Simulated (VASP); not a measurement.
Write the native input for VASP 6.6.1 that does the following.

```
Task                   : single point
Functional             : PBEsol
Potentials or basis    : VASP PAW PBE potentials, release 64 (Ga_d, N)
Cutoff                 : 520 eV
k mesh                 : 4 × 6 × 4
Occupations            : fermi-dirac, width 0.05 eV
Spin                   : no spin polarisation
Dipole correction      : no
Further INCAR settings : ALGO = Normal; EDIFF = 1e-06; NBANDS = 46
```

The structure of GaN lies in POSCAR:

```
GaN
1.0
    0.0000000000      0.0000000000      5.2227060000
    3.1827460000      0.0000000000      0.0000000000
    0.0000000000      5.5126780000      0.0000000000
Ga N
4 4
Direct
    0.0001020000      0.0000000000      0.3235530000
    0.0001020000      0.5000000000      0.8235530000
    0.5001020000      0.5000000000      0.1568860000
    0.5001020000      0.0000000000      0.6568860000
    0.3758980000      0.0000000000      0.3235530000
    0.3758980000      0.5000000000      0.8235530000
    0.8758980000      0.5000000000      0.1568860000
    0.8758980000      0.0000000000      0.6568860000
```

One way to write it, as run:

INCAR

```
PREC     = Accurate       # precision mode
ENCUT    = 520            # plane-wave cutoff, eV
EDIFF    = 1E-6           # SCF threshold, eV
ISMEAR   = -1             # smearing method
SIGMA    = 0.05           # smearing width, eV
LREAL    = False          # projectors in reciprocal space
LASPH    = True           # aspherical terms in the spheres
NELM     = 120            # most SCF steps
ALGO     = Normal         # electronic algorithm
ISIF     = 2              # what is computed and relaxed
LWAVE    = False          # write WAVECAR
LCHARG   = False          # write CHGCAR
GGA      = PS             # functional
NBANDS   = 46             # bands
GGA_COMPAT= False
```

KPOINTS

```
regular mesh
0
Gamma
  4 6 4
```

Potentials or basis: VASP PAW PBE potentials, release 64 (Ga_d, N).

Run with:

```sh
$ cat potpaw_PBE.64/Ga_d/POTCAR potpaw_PBE.64/N/POTCAR > POTCAR
$ mpirun -np 1 vasp_std > vasp.out
```

Results of the run:

```yaml
Pressure: -1.6 GPa
Largest_force: 0.016 eV/Å
Band_gap_on_the_k_mesh: 1.82 eV
```

Caveat: the PAW data sets were made with another functional, which shifts forces and pressure a little.

It took 94 s on 1 thread of Intel(R) Xeon(R) Processor (Emerald Rapids), with other jobs on the host, peak memory 0.26 GiB.
